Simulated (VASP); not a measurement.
SnO, 4 atoms in the cell. The structure is tetragonal, space group P4/nmm (No. 129). The conventional cell has a = 3.773 Å, b = 3.773 Å, c = 5.234 Å, α = 90.00°, β = 90.00°, γ = 90.00°. Within 3.0 Å of Sn (site symmetry 4mm) lie 4 O at 2.24 Å. Within 3.0 Å of O (site symmetry -4m2) lie 4 Sn at 2.24 Å and 4 O at 2.67 Å.  This cell differs from its parent crystal: strained.

- Program: VASP 6.6.1
- Task: single point
- Functional: PBE
- Potentials or basis: VASP PAW PBE potentials, release 64 (Sn_d, O)
- Cutoff: 520 eV
- k mesh: 12 × 12 × 10
- Occupations: gaussian, width 0.1 eV
- Spin: no spin polarisation
- Dipole correction: no
- Further INCAR settings: ALGO = Normal; EDIFF = 1e-07; NBANDS = 28

Potentials or basis: VASP PAW PBE potentials, release 64 (Sn_d, O).

Launch:

```bash
$ cat potpaw_PBE.64/Sn_d/POTCAR potpaw_PBE.64/O/POTCAR > POTCAR
$ mpirun -np 1 vasp_std > vasp.out
```

Hardware: 1 thread of AMD EPYC 9R45 96-Core Processor (Zen 5), with other jobs on the host.

Problem. Estimate the wall time of this run.

Solution. It took 120 s on 1 thread of AMD EPYC 9R45 96-Core Processor (Zen 5) (shared host), peak memory 0.35 GiB. Counts: scf iterations 15, k points 168.
